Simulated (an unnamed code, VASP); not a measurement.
## LiHF2: VASP beside the unnamed code

INCAR

```
PREC = Accurate ; ENCUT = 520
EDIFF = 1E-6 ; ISMEAR = 0
SIGMA = 0.05 ; LREAL = False
LASPH = True ; NELM = 100
ALGO = Normal ; ISIF = 2
LWAVE = False ; LCHARG = False
GGA = CA ; NBANDS = 17
```

File KPOINTS:

```
regular mesh
0
Gamma
  10 10 6
```

Contents of POSCAR:

```
LiHF2
1.0
    2.4860430577     -1.4422541094     -0.2374651971
    2.4860430577      1.4422541094     -0.2374651971
   -2.8576321075      0.0000000000      4.6222088918
Li H F
1 1 2
Direct
    0.0000000000      0.0000000000      0.0000000000
    0.0000000000      0.0000000000      0.5000000000
    0.1772074550      0.1772074550      0.7624074440
    0.8227925450      0.8227925450      0.2375925560
```

Input for the unnamed code:

```yaml
crystal:
  lattice:
    - [2.4860430577, -1.4422541094, -0.2374651971]
    - [2.4860430577, 1.4422541094, -0.2374651971]
    - [-2.8576321075, 0.0, 4.6222088918]
  atoms:
    - { symbol: Li, position: [0.0, 0.0, 0.0] }
    - { symbol: H, position: [0.0, 0.0, 0.5] }
    - { symbol: F, position: [0.177207455, 0.177207455, 0.762407444] }
    - { symbol: F, position: [0.822792545, 0.822792545, 0.237592556] }
basis:
  ecutwfc: 420
kpoints:
  mp_grid: { grid: [10, 10, 6] }
hamiltonian:
  xc: lda
scf:
  occupations: { method: gaussian, width: 0.05 }
output:
  forces: true
  stress: true
  eigenvalues: true
```

Alike in both runs: task single point; functional LDA; k mesh 10 × 10 × 6; occupations gaussian, width 0.05 eV; no spin polarisation.

```csv
,VASP,unnamed code
version,VASP 6.6.1,unnamed code
potentials or method,"VASP PAW LDA potentials, release 64 (Li_sv, H, F), cutoff 520 eV","scalar-relativistic, plane waves, PAW"
valence electrons in the cell,18,18
```

The unnamed code gave:

```
gap on the k mesh at the Fermi level (eV) : 8.26
least direct gap on the mesh (eV)         : 8.48
rms of the force components (eV/Å)        : 0.000
```

What did VASP give for the same quantities?

gap on the k mesh at the Fermi level (eV): 8.22; least direct gap on the mesh (eV): 8.44; rms of the force components (eV/Å): 0.039.

LDA's correlation is that of Perdew and Zunger in VASP and of Perdew and Wang (1992) in the unnamed code. Atom by atom the forces differ by 0.039 eV/Å (rms over components).

Noted on VASP's run: the cutoff is short for stress, so the pressure is rough.
